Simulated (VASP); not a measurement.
# NbTe in VASP: notebook, part 2 of 2

VASP 6.6.1. Earlier steps stand in the parts before.

## Step 5: Single point, LDA

INCAR reads:

```
PREC     = Accurate       # precision mode
ENCUT    = 500            # plane-wave cutoff, eV
EDIFF    = 1E-6           # SCF threshold, eV
ISMEAR   = -1             # smearing method
SIGMA    = 0.05           # smearing width, eV
LREAL    = F              # projectors in reciprocal space
LASPH    = T              # aspherical terms in the spheres
NELM     = 120            # most SCF steps
ALGO     = Normal         # electronic algorithm
ISIF     = 2              # what is computed and relaxed
LWAVE    = F              # write WAVECAR
LCHARG   = F              # write CHGCAR
NBANDS   = 16             # bands
GGA_COMPAT= F
```

KPOINTS reads:

```
Automatic mesh
0
Gamma
  10 10 9
```

POSCAR reads:

```
NbTe
1.0
    3.7029743866      0.0000000000      0.0000000000
   -1.8514871933      3.2068698884      0.0000000000
    0.0000000000      0.0000000000      3.6942110000
Te Nb
1 1
Direct
    0.6666666667      0.3333333333      0.0270693796
    0.0000000000      0.0000000000      0.5000000000
```

Potentials or basis: VASP PAW LDA potentials, release 64 (Te, Nb_sv).

Started as:

```console
$ cat potpaw_LDA.64/Te/POTCAR potpaw_LDA.64/Nb_sv/POTCAR > POTCAR
$ mpirun -np 1 vasp_std > vasp.out
```

OUTCAR:

```text
PREC = Accurate
   ENCUT = 500
   EDIFF = 1E-6
   ISMEAR = -1
   LREAL = F
   LASPH = T
   NELM = 120
   ISIF = 2

 ion  position               nearest neighbor table
   1  0.667  0.333  0.027-   2 2.76   2 2.76   2 2.76   2 2.89   2 2.89   2 2.89
   2  0.000  0.000  0.500-   1 2.76   1 2.76   1 2.76   1 2.89   1 2.89   1 2.89

  LATTYP: Found a hexagonal cell.
 ALAT       =     3.7029743866
 C/A-ratio  =     0.9976334196

  Lattice vectors:

 A1 = (   3.7029743866,   0.0000000000,   0.0000000000)
 A2 = (  -1.8514871933,   3.2068698884,   0.0000000000)
 A3 = (   0.0000000000,   0.0000000000,   3.6942110000)

Analysis of symmetry for initial positions (statically):
=====================================================================
 Subroutine PRICEL returns:
 Original cell was already a primitive cell.

 Routine SETGRP: Setting up the symmetry group for a
 hexagonal supercell.

 Subroutine GETGRP returns: Found  6 space group operations
 (whereof  6 operations were pure point group operations)
 out of a pool of 24 trial point group operations.

The static configuration has the point symmetry C_3v.

Analysis of symmetry for dynamics (positions and initial velocities):
=====================================================================
 Subroutine PRICEL returns:
 Original cell was already a primitive cell.

 Routine SETGRP: Setting up the symmetry group for a
 hexagonal supercell.

 Subroutine GETGRP returns: Found  6 space group operations
 (whereof  6 operations were pure point group operations)
 out of a pool of 24 trial point group operations.

The dynamic configuration has the point symmetry C_3v.

 Subroutine INISYM returns: Found  6 space group operations
 (whereof  6 operations are pure point group operations),
 and found     1 'primitive' translations

----------------------------------------------------------------------------------------

                                     Primitive cell

  volume of cell :      43.8686

[... 102 lines left out ...]
   EFERMI =   0.00;   METHOD = LEGACY
   ISMEAR =    -1;   SIGMA  =   0.05  broadening in eV -4-tet -1-fermi 0-gaus
   EFERMI_NEDOS =   21; number of points for ismear=-14 and -15
   IALGO  =     38    algorithm
   IMIX   =      4    mixing-type and parameters
     AMIX     =   0.40;   BMIX     =  1.00
     AMIX_MAG =   1.60;   BMIX_MAG =  1.00
  volume/ion in A,a.u.               =      21.93       148.02
  Fermi-wavevector in a.u.,A,eV,Ry     =   1.238630  2.340671 20.874103  1.534203
  Thomas-Fermi vector in A             =   2.373147
   LORBIT       =      0    0 simple, 1 ext, 2 COOP (PROOUT), +10 PAW based schemes
   GGA     = CA    functional components
   LHFCALC =     F    Hartree Fock is set to
   AEXX    =    0.0000 exact exchange contribution
   IVDW    =     0    specifies the selected vdW correction
   LEPSILON=     F    determine dielectric tensor
   LRPA    =     F    only Hartree local field effects (RPA)
 non-spin polarized calculation
  energy-cutoff  :      500.00
  volume of cell :       43.87
 maximum number of plane-waves:      1141
 NGX is ok and might be reduce to    28
   NGX = 13   NGY = 13   NGZ = 13

 number of electron      18.9999999 magnetization

 Free energy of the ion-electron system (eV)
  ---------------------------------------------------
  ext. energy  EPLUGINS =         0.00000000
  ---------------------------------------------------
  free energy    TOTEN  =       -15.41244989 eV

  energy without entropy =      -15.39918667  energy(sigma->0) =      -15.40581828

 E-fermi :  10.8461     XC(G=0): -11.4468

 val. band max:       10.8323140270   @ k =  -0.1000   0.3000   0.4444
 cond. band min:      10.8842331885   @ k =   0.1000   0.1000   0.0000
 fundamental gap:      0.0519191615
 Fermi energy:        10.8460716578

 k-point     1 :       0.0000    0.0000    0.0000
  band No.  band energies     occupation
      1     -44.3911      2.00000
      2     -20.7455      2.00000
      3     -20.5569      2.00000
      4     -20.5569      2.00000
      5      -3.3702      2.00000
      6       7.6927      2.00000
[... 433 lines left out ...]
      3     -20.6913      2.00000
      4     -20.5876      2.00000
      5      -1.6863      2.00000
      6       3.8145      2.00000
[... 8 lines left out ...]
     15      16.6383      0.00000
     16      19.2613      0.00000

 [... further k-points ...]
[... 5 lines left out ...]
  --------------------------------------------------------------------------------------
  -------------------------------------------------------------------------------------
  Total       -1.7489922     -1.7489922     -2.0971191      0.0000000      0.0000000      0.0000000
  in kB      -63.8770300    -63.8770300    -76.5913850      0.0000000      0.0000000      0.0000000
  external PRESSURE =     -68.1151483 kB  Pullay stress =       0.0000000 kB

 VOLUME and BASIS-vectors are now :
 -----------------------------------------------------------------------------
  energy-cutoff  :      500.00
  volume of cell :       43.87
      direct lattice vectors                 reciprocal lattice vectors
     3.702974387  0.000000000  0.000000000     0.270053178  0.155915275  0.000000000
    -1.851487193  3.206869888  0.000000000     0.000000000  0.311830550  0.000000000
     0.000000000  0.000000000  3.694211000     0.000000000  0.000000000  0.270693796

 POSITION                                       TOTAL-FORCE (eV/Angst)
 -----------------------------------------------------------------------------------
      1.85149      1.06896      0.10000         0.000000      0.000000     -0.880751
      0.00000      0.00000      1.84711        -0.000000     -0.000000      0.880751
 -----------------------------------------------------------------------------------
    total drift:                               -0.000000      0.000000     -0.000189

  FREE ENERGIE OF THE ION-ELECTRON SYSTEM (eV)
  ---------------------------------------------------
  free  energy   TOTEN  =       -15.4124498944 eV

  energy  without entropy=      -15.3991866734  energy(sigma->0) =      -15.40581828
```

OSZICAR:

```text
N       E                     dE             d eps       ncg     rms          rms(c)
DAV:   1     0.150766418996E+03    0.15077E+03   -0.93797E+03  3280   0.106E+03
DAV:   2    -0.494102899140E+01   -0.15571E+03   -0.15151E+03  4176   0.378E+02
DAV:   3    -0.156178612813E+02   -0.10677E+02   -0.10540E+02  6080   0.719E+01
DAV:   4    -0.158663608186E+02   -0.24850E+00   -0.24809E+00  3880   0.107E+01
DAV:   5    -0.158778116549E+02   -0.11451E-01   -0.11447E-01  5552   0.248E+00    0.713E+00
DAV:   6    -0.154517839811E+02    0.42603E+00   -0.13764E+00  5136   0.103E+01    0.307E+00
DAV:   7    -0.154224838367E+02    0.29300E-01   -0.77200E-02  3944   0.204E+00    0.160E+00
DAV:   8    -0.154126756344E+02    0.98082E-02   -0.20564E-02  4800   0.855E-01    0.231E-01
DAV:   9    -0.154124944612E+02    0.18117E-03   -0.17782E-03  4544   0.323E-01    0.137E-01
DAV:  10    -0.154124539068E+02    0.40554E-04   -0.25201E-04  4760   0.173E-01    0.237E-02
DAV:  11    -0.154124498876E+02    0.40192E-05   -0.23354E-05  4768   0.522E-02    0.153E-02
DAV:  12    -0.154124498944E+02   -0.67621E-08   -0.96936E-07  3112   0.104E-02
   1 F= -.15412450E+02 E0= -.15405818E+02  d E =-.132632E-01
```

Wall time 74 s (1 thread of Intel Xeon Platinum 8259CL at 2.50GHz (Skylake/Cascade Lake), shared host); peak memory 0.19 GiB.

Results:

| Quantity | Value |
| --- | --- |
| Free energy | -15.4124 eV |
| Pressure | -6.8 GPa |
| Largest force | 0.881 eV/Å |
| Band gap on the k mesh | zero (an odd number of electrons rules out a gap without spin polarisation) |

Forces on the atoms (eV/Å):
```
Te   0.000  0.000 -0.881
Nb   0.000  0.000  0.881
```

Caveat: the cell stands under tension; spin-orbit coupling is left out, which moves the levels of the heavy elements; an odd number of electrons without spin polarisation forces a metal; a magnetic or distorted state may lie lower.

## Step 6: The runs side by side

```tsv
cell	gap on the mesh (eV)	pressure (GPa)
a = 3.703, b = 3.703, c = 3.694 Å, angles 90.0, 90.0, 120.0°, 2 atoms, atomic positions A	none	-7.5
a = 3.740, b = 3.740, c = 3.731 Å, angles 90.0, 90.0, 120.0°, 2 atoms, atomic positions A	none	-10.4
a = 3.776, b = 3.776, c = 3.767 Å, angles 90.0, 90.0, 120.0°, 2 atoms, atomic positions A	none	-12.8
a = 3.703, b = 3.703, c = 3.694 Å, angles 90.0, 90.0, 120.0°, 2 atoms, atomic positions B	none	-6.8
```

Alike in all rows: task single point; level LDA; potentials or basis VASP PAW LDA potentials, release 64 (Te, Nb_sv); no spin polarisation; k mesh 10 × 10 × 9; cutoff (eV) 500; smearing fermi-dirac 0.05 eV.

Caveats: the cell stands under tension; spin-orbit coupling is left out, which moves the levels of the heavy elements; an odd number of electrons without spin polarisation forces a metal; a magnetic or distorted state may lie lower.

Total energies depend on the potentials used, so only differences within one code and one set of settings carry meaning.

The gap in the log of VASP goes by the Fermi energy; the results here count the filled bands.